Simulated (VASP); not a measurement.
# CaI (P1) in VASP: notebook

CaI is run at these levels: PBE; tasks: single point.

Program: VASP 6.6.1. These are calculated values, not measurements. Logs are shortened: lines on timing, memory, paths and dates and some standing lists are left out, and cuts for length are marked.

## 1. The cell of the first run

The typed cell holds 2 atoms: a = 4.102 Å, b = 4.121 Å, c = 4.571 Å, α = 88.19°, β = 92.15°, γ = 118.96°.

## 2. Single point, PBE

Input file INCAR:

```
  PREC = Accurate
  ENCUT = 500
  EDIFF = 1E-6
  ISMEAR = 1
  SIGMA = 0.1
  LREAL = F
  LASPH = T
  NELM = 120
  ALGO = Normal
  ISIF = 2
  LWAVE = F
  LCHARG = F
  GGA = PE
  NBANDS = 16
  GGA_COMPAT = F
```

Input file KPOINTS:

```
regular mesh
0
Gamma
  6 6 4
```

Input file POSCAR:

```
CaI
1.0
    4.1009800000      0.0320400000     -0.0773900000
   -2.0227400000      3.5902800000      0.0656000000
   -0.0854000000      0.0342800000      4.5697800000
Ca I
1 1
Direct
    0.9945300000      0.9648400000      0.5352200000
    0.6687542102      0.3619989664      0.0058307212
```

Potentials or basis: VASP PAW PBE potentials, release 64 (Ca_sv, I).

Launch:

```bash
$ cat potpaw_PBE.64/Ca_sv/POTCAR potpaw_PBE.64/I/POTCAR > POTCAR
$ mpirun -np 1 vasp_std > vasp.out
```

OUTCAR:

```text
PREC = Accurate
   ENCUT = 500
   EDIFF = 1E-6
   ISMEAR = 1
   LREAL = F
   LASPH = T
   NELM = 120
   ISIF = 2
   GGA = PE

 ion  position               nearest neighbor table
   1  0.995  0.965  0.535-   2 3.04   2 3.22   2 3.28
   2  0.669  0.362  0.006-   1 3.04   1 3.22   1 3.28

  LATTYP: Found a triclinic cell.
 ALAT       =     4.1213942964
 B/A-ratio  =     1.7501393286
 C/A-ratio  =     1.5176310402
 COS(alpha) =     0.0007508782
 COS(beta)  =     0.3406295075
 COS(gamma) =     0.8674247387

  Lattice vectors:

 A1 = (   2.0227400000,  -3.5902800000,  -0.0656000000)
 A2 = (  -0.0555000000,  -7.2126000000,  -0.0538100000)
 A3 = (   4.1863800000,  -0.0022400000,  -4.6471700000)

Analysis of symmetry for initial positions (statically):
=====================================================================
 Subroutine PRICEL returns:
 Original cell was already a primitive cell.

 Routine SETGRP: Setting up the symmetry group for a
 triclinic supercell.

 Subroutine GETGRP returns: Found  1 space group operations
 (whereof  1 operations were pure point group operations)
 out of a pool of  2 trial point group operations.

The static configuration has the point symmetry C_1 .

Analysis of symmetry for dynamics (positions and initial velocities):
=====================================================================
 Subroutine PRICEL returns:
 Original cell was already a primitive cell.

 Routine SETGRP: Setting up the symmetry group for a
 triclinic supercell.

 Subroutine GETGRP returns: Found  1 space group operations
 (whereof  1 operations were pure point group operations)
 out of a pool of  2 trial point group operations.

The dynamic configuration has the point symmetry C_1 .

 Subroutine INISYM returns: Found  1 space group operations
 (whereof  1 operations are pure point group operations),
 and found     1 'primitive' translations

----------------------------------------------------------------------------------------

                                     Primitive cell

  volume of cell :      67.5523

  direct lattice vectors                    reciprocal lattice vectors
     4.100980000  0.032040000 -0.077390000     0.242842030  0.136751416  0.003512395
    -2.022740000  3.590280000  0.065600000    -0.002206715  0.277325324 -0.002121583
    -0.085400000  0.034280000  4.569780000     0.004144249 -0.001665146  0.218918854

  length of vectors
     4.101835289  4.121394296  4.570706458     0.278721256  0.277342219  0.218964408

  position of ions in fractional coordinates (direct lattice)
     0.994530000  0.964840000  0.535220000
     0.668754210  0.361998966  0.005830721

  ion indices of the primitive-cell ions
   primitive index   ion index
                 1           1
                 2           2

----------------------------------------------------------------------------------------

 KPOINTS: regular mesh

Automatic generation of k-mesh.
 Grid dimensions read from file:
 generate k-points for:    6    6    4

 Generating k-lattice:

  Cartesian coordinates                     Fractional coordinates (reciprocal lattice)
     0.040473672  0.022791903  0.000585399     0.166666667  0.000000000  0.000000000
    -0.000367786  0.046220887 -0.000353597     0.000000000  0.166666667  0.000000000
     0.001036062 -0.000416286  0.054729713     0.000000000  0.000000000  0.250000000

  Length of vectors
     0.046453543  0.046223703  0.054741102

  Shift w.r.t. Gamma in fractional coordinates (k-lattice)
     0.000000000  0.000000000  0.000000000

 Subroutine IBZKPT returns following result:
 ===========================================

 Found     76 irreducible k-points:

 Following reciprocal coordinates:
            Coordinates               Weight
  0.000000  0.000000  0.000000      1.000000
  0.166667 -0.000000  0.000000      2.000000
  0.333333  0.000000  0.000000      2.000000
  0.500000  0.000000 -0.000000      1.000000
  0.000000  0.166667 -0.000000      2.000000
  0.166667  0.166667  0.000000      2.000000
[... 16 lines left out ...]
  0.333333  0.000000  0.250000      2.000000
  0.500000  0.000000  0.250000      2.000000
 [... further k-points ...]
   k-points           NKPTS =     76   k-points in BZ     NKDIM =     76   number of bands    NBANDS=     16
   number of dos      NEDOS =    301   number of ions     NIONS =      2
   total plane-waves  NPLWV =  32400
   dimension x,y,z NGX =    30 NGY =   30 NGZ =   36
   dimension x,y,z NGXF=    60 NGYF=   60 NGZF=   72
   ions per type =               1   1
   NGX,Y,Z   is equivalent  to a cutoff of  12.16, 12.10, 13.09 a.u.
   NGXF,Y,Z  is equivalent  to a cutoff of  24.32, 24.20, 26.19 a.u.
 SYSTEM =  unknown system
   PREC   = accura    normal or accurate (medium, high low for compatibility)
   ISTART =      0    job   : 0-new  1-cont  2-samecut
   ICHARG =      2    charge: 1-file 2-atom 10-const
   ISPIN  =      1    spin polarized calculation?
   LNONCOLLINEAR =      F non collinear calculations
   LSORBIT =      F    spin-orbit coupling
   LASPH  =      T    aspherical Exc in radial PAW
   ENCUT  =  500.0 eV  36.75 Ry    6.06 a.u.   7.48  7.51  8.33*2*pi/ulx,y,z
   NELM   =    120;   NELMIN=  2; NELMDL= -5     # of ELM steps
   EDIFF  = 0.1E-05   stopping-criterion for ELM
   LREAL  =      F    real-space projection
   EDIFFG = 0.1E-04   stopping-criterion for IOM
   NSW    =      0    number of steps for IOM
   IBRION =     -1    ionic relax: 0-MD 1-quasi-New 2-CG
   NFREE  =      0    steps in history (QN), initial steepest desc. (CG)
   ISIF   =      2    stress and relaxation
   ISYM   =      2    0-nonsym 1-usesym 2-fastsym
   POTIM  = 0.5000    time-step for ionic-motion
   TEBEG  =    0.0;   TEEND  =   0.0 temperature during run
   PSTRESS=    0.0 pullay stress
   NELECT =      17.0000    total number of electrons
   NUPDOWN=      -1.0000    fix difference up-down
   EMIN   =  10.00;   EMAX   =-10.00  energy-range for DOS
   EFERMI =   0.00;   METHOD = LEGACY
   ISMEAR =     1;   SIGMA  =   0.10  broadening in eV -4-tet -1-fermi 0-gaus
   EFERMI_NEDOS =   21; number of points for ismear=-14 and -15
   IALGO  =     38    algorithm
   IMIX   =      4    mixing-type and parameters
     AMIX     =   0.40;   BMIX     =  1.00
     AMIX_MAG =   1.60;   BMIX_MAG =  1.00
  volume/ion in A,a.u.               =      33.78       227.93
  Fermi-wavevector in a.u.,A,eV,Ry     =   1.033581  1.953184 14.534955  1.068289
  Thomas-Fermi vector in A             =   2.167834
   LORBIT       =      0    0 simple, 1 ext, 2 COOP (PROOUT), +10 PAW based schemes
   GGA     = PE    functional components
   LHFCALC =     F    Hartree Fock is set to
   AEXX    =    0.0000 exact exchange contribution
   IVDW    =     0    specifies the selected vdW correction
   LEPSILON=     F    determine dielectric tensor
   LRPA    =     F    only Hartree local field effects (RPA)
 non-spin polarized calculation
 Methfessel and Paxton  Order N= 1 SIGMA  =   0.10
  energy-cutoff  :      500.00
  volume of cell :       67.55
 maximum number of plane-waves:      1731
 NGX is ok and might be reduce to    30
   NGX = 15   NGY = 15   NGZ = 17

 number of electron      17.0000000 magnetization

 Free energy of the ion-electron system (eV)
  ---------------------------------------------------
  ext. energy  EPLUGINS =         0.00000000
  ---------------------------------------------------
  free energy    TOTEN  =        -5.30730221 eV

  energy without entropy =       -5.30532163  energy(sigma->0) =       -5.30664201

 E-fermi :   5.7401     XC(G=0):  -8.7217

 val. band max:        5.7294527805   @ k =   0.0000   0.1667   0.2500
 cond. band min:       5.7414082183   @ k =   0.1667   0.1667   0.5000
 fundamental gap:      0.0119554378
 Fermi energy:         5.7401057351

 k-point     1 :       0.0000    0.0000    0.0000
  band No.  band energies     occupation
      1     -36.7102      2.00000
      2     -17.7917      2.00000
      3     -17.6905      2.00000
      4     -17.6740      2.00000
      5      -9.5108      2.00000
      6       0.8101      2.00000
[... 8 lines left out ...]
     15      10.4377      0.00000
     16      10.9520      0.00000

 k-point     2 :       0.1667   -0.0000    0.0000
  band No.  band energies     occupation
      1     -36.7090      2.00000
      2     -17.7887      2.00000
      3     -17.7049      2.00000
      4     -17.6822      2.00000
      5      -9.3946      2.00000
      6       0.8319      2.00000
[... 8 lines left out ...]
     15      10.3089      0.00000
     16      11.2603      0.00000

 k-point     3 :       0.3333    0.0000    0.0000
  band No.  band energies     occupation
      1     -36.7067      2.00000
      2     -17.7827      2.00000
      3     -17.7393      2.00000
      4     -17.6925      2.00000
      5      -9.1441      2.00000
      6      -0.2404      2.00000
[... 8 lines left out ...]
     15      10.2946      0.00000
     16      11.2475      0.00000

 k-point     4 :       0.5000    0.0000   -0.0000
  band No.  band energies     occupation
      1     -36.7056      2.00000
      2     -17.7800      2.00000
      3     -17.7568      2.00000
      4     -17.6970      2.00000
      5      -9.0078      2.00000
      6      -0.7629      2.00000
[... 8 lines left out ...]
     15       9.4077      0.00000
     16      11.1468      0.00000
[... 324 lines left out ...]
 k-point    22 :       0.1667   -0.0000    0.2500
  band No.  band energies     occupation
      1     -36.7087      2.00000
      2     -17.8040      2.00000
      3     -17.7031      2.00000
      4     -17.6814      2.00000
      5      -9.3004      2.00000
      6      -0.1089      2.00000
[... 8 lines left out ...]
     15      10.2384      0.00000
     16      11.5075      0.00000

 k-point    23 :       0.3333    0.0000    0.2500
  band No.  band energies     occupation
      1     -36.7064      2.00000
      2     -17.7952      2.00000
      3     -17.7362      2.00000
      4     -17.6914      2.00000
      5      -9.0899      2.00000
      6      -0.1168      2.00000
[... 8 lines left out ...]
     15       9.9277      0.00000
     16      11.1598      0.00000

 k-point    24 :       0.5000    0.0000    0.2500
  band No.  band energies     occupation
      1     -36.7053      2.00000
      2     -17.7908      2.00000
      3     -17.7528      2.00000
      4     -17.6957      2.00000
      5      -8.9791      2.00000
      6      -0.5789      2.00000
[... 8 lines left out ...]
     15       9.6712      0.00000
     16      10.4934      0.00000

 [... further k-points ...]

------------------------ aborting loop because EDIFF is reached ----------------------------------------

  FORCE on cell =-STRESS in cart. coord.  units (eV):
  Direction    XX          YY          ZZ          XY          YZ          ZX
  --------------------------------------------------------------------------------------
  -------------------------------------------------------------------------------------
  Total        0.0761792      0.4569858      0.2679314      0.0511739     -0.4206246      0.2517864
  in kB        1.8067872     10.8385973      6.3546831      1.2137205     -9.9761979      5.9717630
  external PRESSURE =       6.3333559 kB  Pullay stress =       0.0000000 kB

 VOLUME and BASIS-vectors are now :
 -----------------------------------------------------------------------------
  energy-cutoff  :      500.00
  volume of cell :       67.55
      direct lattice vectors                 reciprocal lattice vectors
     4.100980000  0.032040000 -0.077390000     0.242842030  0.136751416  0.003512395
    -2.022740000  3.590280000  0.065600000    -0.002206715  0.277325324 -0.002121583
    -0.085400000  0.034280000  4.569780000     0.004144249 -0.001665146  0.218918854

 POSITION                                       TOTAL-FORCE (eV/Angst)
 -----------------------------------------------------------------------------------
      2.08122      3.51426      2.43216        -0.102072      0.411007     -0.373066
      2.00982      1.32130     -0.00136         0.102072     -0.411007      0.373066
 -----------------------------------------------------------------------------------
    total drift:                               -0.000352      0.000337     -0.000267

  FREE ENERGIE OF THE ION-ELECTRON SYSTEM (eV)
  ---------------------------------------------------
  free  energy   TOTEN  =        -5.3073022052 eV

  energy  without entropy=       -5.3053216298  energy(sigma->0) =       -5.30664201
```

Wall time 59 s (1 thread of Intel Xeon (Emerald Rapids), shared host); peak memory 0.23 GiB.

What came out:

```
Free energy            : -5.3073 eV
Pressure               : 0.6 GPa
Largest force          : 0.564 eV/Å
Band gap on the k mesh : zero (an odd number of electrons rules out a gap without spin polarisation)
```

Forces on the atoms (eV/Å):
```
Ca  -0.102  0.411 -0.373
I    0.102 -0.411  0.373
```

Stress tensor (GPa, compression positive):
```
 0.18  0.12  0.60
 0.12  1.08 -1.00
 0.60 -1.00  0.64
```

Levels at points of the mesh, in eV from the Fermi level:
```csv
k point,band 4,band 5,band 6,band 7,band 8,band 9,band 10,band 11,band 12,band 13
"(0.00, 0.00, 0.00)",-23.41,-15.25,-4.93,-3.84,-3.65,-1.51,0.52,1.91,2.27,2.46
"(0.50, 0.00, 0.00)",-23.44,-14.75,-6.50,-4.76,-4.25,-0.09,0.98,1.79,2.29,2.92
"(0.00, 0.50, 0.00)",-23.43,-14.74,-6.59,-4.86,-4.13,-0.20,1.02,2.06,2.51,3.08
"(0.50, 0.50, 0.00)",-23.45,-14.74,-6.43,-4.67,-4.40,-0.19,1.03,1.68,1.92,2.78
"(0.00, 0.00, 0.50)",-23.41,-15.03,-6.68,-3.85,-3.43,1.09,1.40,1.64,1.96,2.14
"(0.50, 0.00, 0.50)",-23.43,-14.69,-6.09,-5.70,-4.33,-0.63,1.45,2.16,3.08,3.13
"(0.00, 0.50, 0.50)",-23.43,-14.72,-6.11,-5.67,-4.23,-0.65,1.62,2.19,3.16,3.21
"(0.50, 0.50, 0.50)",-23.44,-14.65,-6.08,-5.72,-4.55,-0.54,1.51,2.19,3.13,3.30
```

Caveat: spin-orbit coupling is left out, which moves the levels of the heavy elements; an odd number of electrons without spin polarisation forces a metal; a magnetic or distorted state may lie lower.

## 3. Single point, PBE

Input file INCAR:

```
SYSTEM = CaI
PREC = Accurate ; ENCUT = 500
EDIFF = 1E-6 ; ISMEAR = 1
SIGMA = 0.1 ; LREAL = .False.
LASPH = .True. ; NELM = 120
ALGO = Normal ; ISIF = 2
LWAVE = .False. ; LCHARG = .True.
GGA = PE ; LELF = .True.
LVHAR = .True. ; NBANDS = 16
GGA_COMPAT = .False.
```

Input file KPOINTS:

```
Automatic mesh
0
Gamma
  6 6 4
  0 0 0
```

POSCAR: that of step 2 with these lines changed.

```diff
@@ -9,2 +9,2 @@
     0.9945300000      0.9648400000      0.5352200000
-    0.6687542102      0.3619989664      0.0058307212
+    0.6675400000      0.3620100000      0.0058100000
```

Potentials or basis: VASP PAW PBE potentials, release 64 (Ca_sv, I).

Launch:

```bash
$ cat potpaw_PBE.64/Ca_sv/POTCAR potpaw_PBE.64/I/POTCAR > POTCAR
$ mpirun -np 1 vasp_std > vasp.out
```

Run time: 72 s. Hardware: 1 thread of AMD EPYC (Zen 3), shared host; peak memory 0.2 GiB.

It converged, with:

```
Free energy            : -5.3068 eV
Pressure               : 0.6 GPa
Largest force          : 0.565 eV/Å
Band gap on the k mesh : zero (an odd number of electrons rules out a gap without spin polarisation)
```

Forces in eV/Å, atoms in the order of the input:
```
Ca  -0.106  0.409 -0.375
I    0.106 -0.409  0.375
```

Stress tensor (GPa, compression positive):
```
 0.18  0.13  0.60
 0.13  1.08 -0.99
 0.60 -0.99  0.65
```

Levels at points of the mesh, in eV from the Fermi level:
```
           k point  band 5  band 6  band 7  band 8  band 9  band 10  band 11  band 12
(0.00, 0.00, 0.00)  -15.25   -4.93   -3.84   -3.65   -1.51     0.52     1.91     2.27
(0.50, 0.00, 0.00)  -14.75   -6.50   -4.77   -4.25   -0.09     0.98     1.80     2.29
(0.00, 0.50, 0.00)  -14.74   -6.59   -4.86   -4.13   -0.20     1.02     2.06     2.52
(0.50, 0.50, 0.00)  -14.74   -6.42   -4.67   -4.40   -0.19     1.03     1.67     1.91
(0.00, 0.00, 0.50)  -15.03   -6.68   -3.85   -3.43    1.08     1.40     1.64     1.96
(0.50, 0.00, 0.50)  -14.69   -6.09   -5.70   -4.33   -0.63     1.44     2.16     3.07
(0.00, 0.50, 0.50)  -14.72   -6.11   -5.67   -4.23   -0.65     1.61     2.19     3.16
(0.50, 0.50, 0.50)  -14.65   -6.08   -5.72   -4.55   -0.53     1.52     2.20     3.13
```

Caveat: spin-orbit coupling is left out, which moves the levels of the heavy elements; an odd number of electrons without spin polarisation forces a metal; a magnetic or distorted state may lie lower.
